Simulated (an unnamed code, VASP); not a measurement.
## CaTa2: VASP beside the unnamed code

```xyz
3
Lattice="4.9614 0.0000 0.0000 -2.4807 4.2967 0.0000 0.0000 0.0000 3.0229" Properties=species:S:1:pos:R:3 pbc="T T T"
Ca    0.0000    0.0000    0.0000
Ta    0.0000    2.8645    1.5114
Ta    2.4807    1.4322    1.5114
```

Alike in both runs: functional PBE; k mesh 12 × 12 × 16; occupations gaussian, width 0.1 eV; no spin polarisation.

The unnamed code relaxed the structure, and its values are those at the end. VASP's run is a single point on that final structure, the one shown.

|  | VASP | unnamed code |
| --- | --- | --- |
| version | VASP 6.6.1 | unnamed code |
| potentials or method | VASP PAW PBE potentials, release 64 (Ca_sv, Ta_pv) | scalar-relativistic, plane waves, PAW |
| plane-wave cutoff (eV) | 520 | 420 |
| valence electrons in the cell | 32 | 36 |

VASP gave:

```
gap on the k mesh at the Fermi level (eV) : none
pressure (GPa)                            : 0.1
```

Task: Estimate the unnamed code's values.

Result: gap on the k mesh at the Fermi level (eV): none; pressure (GPa): 0.0.

A gap of «none» marks a metal or a gap that the smearing closes. VASP's potentials hold 32 valence electrons a cell and the unnamed code's 36, so a difference there can come from the potentials and not from the codes.

Spin-orbit coupling is off throughout.

Cost of the runs:

- unnamed code: 25 s of wall time on 1 thread of an Intel Xeon 6975P-C (Granite Rapids), started by `dft run input.yaml --threads 1 --pin off --max-ram 2560MiB --backend cpu --events-out ev --progress --plain --runs-dir out`.

Each run was timed once on a host shared with other jobs, which can slow it. The unnamed code's time covers its whole relaxation, of 4 steps. The unnamed code was a development build.
